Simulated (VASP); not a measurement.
Input of a VASP 6.6.1 run:

File INCAR:

```
SYSTEM = Te2Mo
ALGO = Normal
DIPOL = 0.5 0.5 0.500
EDIFF = 1E-6
ENCUT = 400
GGA = PE
GGA_COMPAT = .False.
IDIPOL = 3
ISIF = 2
ISMEAR = 0
IVDW = 12
LASPH = .True.
LCHARG = .True.
LDIPOL = .True.
LELF = .True.
LREAL = .False.
LVACPOTAV = .True.
LVHAR = .True.
LWAVE = .False.
NBANDS = 20
NELM = 120
NELMDL = -8
PREC = Accurate
SIGMA = 0.02
```

The input KPOINTS:

```
k-points
0
Gamma
  9 9 1
  0 0 0
```

File POSCAR:

```
Te2Mo
1.0
    3.5050000000      0.0000000000      0.0000000000
   -1.7525000000      3.0354190403      0.0000000000
    0.0000000000      0.0000000000     32.0000000000
Mo Te
1 2
Direct
    0.0000000000      0.0000000000      0.5000000000
    0.3333333333      0.6666666667      0.5582500000
    0.3333333333      0.6666666667      0.4417500000
```

Potentials or basis: VASP PAW PBE potentials, release 64 (Mo_sv, Te).

Launch:

```console
$ cat potpaw_PBE.64/Mo_sv/POTCAR potpaw_PBE.64/Te/POTCAR > POTCAR
$ mpirun -np 1 vasp_std > vasp.out
```

Problem. Predict the dispersion energy per atom.

Solution. -0.396 eV.

Problem. Estimate the largest force.

Solution. 0.597 eV/Å.

Forces in eV/Å, atoms in the order of the input:
```
Mo   0.000  0.000  0.000
Te   0.000  0.000 -0.597
Te   0.000  0.000  0.597
```

Cost: the PBE+D3(BJ) single point behind this (3 atoms in its input) took 50 s of wall time on one MPI rank of Intel Xeon 6975P-C (Granite Rapids). The host was shared with other jobs.
